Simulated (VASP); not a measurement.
Wanted: the native input for a VASP 6.6.1 run.

```yaml
Task: relaxation of cell and atoms
Functional: LDA
Potentials_or_basis: VASP PAW LDA potentials, release 64 (Ga_d, P)
Cutoff: 500 eV
k_mesh: 10 × 10 × 10
Occupations: gaussian, width 0.01 eV
Spin: no spin polarisation
Target_pressure: 9 GPa
Dipole_correction: no
Further_INCAR_settings: ALGO = Normal; EDIFF = 1e-07; IBRION = 2; EDIFFG = -0.001; NSW = 80; ISIF = 3
```

The structure of GaP lies in POSCAR:

```
GaP
1.0
    0.0000000000      2.6219564201      2.6219564201
    2.6219564201      0.0000000000      2.6219564201
    2.6219564201      2.6219564201      0.0000000000
Ga P
1 1
Direct
    0.0000000000      0.0000000000      0.0000000000
    0.7500000000      0.7500000000      0.7500000000
```

The input as run:

INCAR

```
PREC = Accurate ; ENCUT = 500
EDIFF = 1E-7 ; ISMEAR = 0
SIGMA = 0.01 ; LREAL = False
LASPH = True ; NELM = 120
ALGO = Normal ; ISIF = 3
LWAVE = False ; LCHARG = False
IBRION = 2 ; NSW = 80
EDIFFG = -0.001 ; PSTRESS = 90.0
GGA_COMPAT = False ; NELMIN = 4
```

KPOINTS

```
Automatic mesh
0
Gamma
  10 10 10
```

Potentials or basis: VASP PAW LDA potentials, release 64 (Ga_d, P).

Run with:

```sh
$ cat potpaw_LDA.64/Ga_d/POTCAR potpaw_LDA.64/P/POTCAR > POTCAR
$ mpirun -np 1 vasp_std > vasp.out
```

Results of the run:

The relaxed volume is 18.04 Å³/atom and the relaxed cell is a = 3.709 Å, b = 3.709 Å, c = 3.709 Å, α = 60.00°, β = 60.00°, γ = 60.00°. The space group after relaxing (to 0.1 Å) is F-43m (No. 216), the energy change on relaxing (the run minimises the enthalpy) is -1.1 meV/atom and the ionic steps are 5. The pressure after relaxing is 9.0 GPa and the band gap on the k mesh is 1.24 eV (least direct gap 2.61 eV).

Caveat: the cell is relaxed towards a set pressure, so the run minimises the enthalpy, not the energy.

It took 43 s on 1 thread of Intel Xeon 8481C (shared host), peak memory 0.15 GiB.
